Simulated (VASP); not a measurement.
HC5, 12 atoms in the cell. The cell holds a slab with vacuum, 12 atoms: a = 2.526 Å, b = 2.526 Å, c = 25.044 Å, α = 90.00°, β = 90.00°, γ = 120.00°. 

- Program: VASP 6.6.1
- Task: single point
- Functional: PBE
- Potentials or basis: VASP PAW PBE potentials, release 64 (C, H)
- Cutoff: 520 eV
- k mesh: 12 × 12 × 1
- Occupations: gaussian, width 0.03 eV
- Spin: no spin polarisation
- Dipole correction: yes
- Further INCAR settings: ALGO = Normal; EDIFF = 1e-06; NBANDS = 33; NELMDL = -8

Potentials or basis: VASP PAW PBE potentials, release 64 (C, H).

The run is started by

```console
$ cat potpaw_PBE.64/C/POTCAR potpaw_PBE.64/H/POTCAR > POTCAR
$ mpirun -np 1 vasp_std > vasp.out
```

Hardware: 1 thread of AMD EPYC 7R43 64-Core Processor (Zen 3) (shared host).

Task: Estimate the wall time of this run.

Result: Run time: 2.2 min on 1 thread of AMD EPYC 7R43 64-Core Processor (Zen 3), on a shared host, peak memory 0.23 GiB. Counts: scf iterations 26, k points 19.
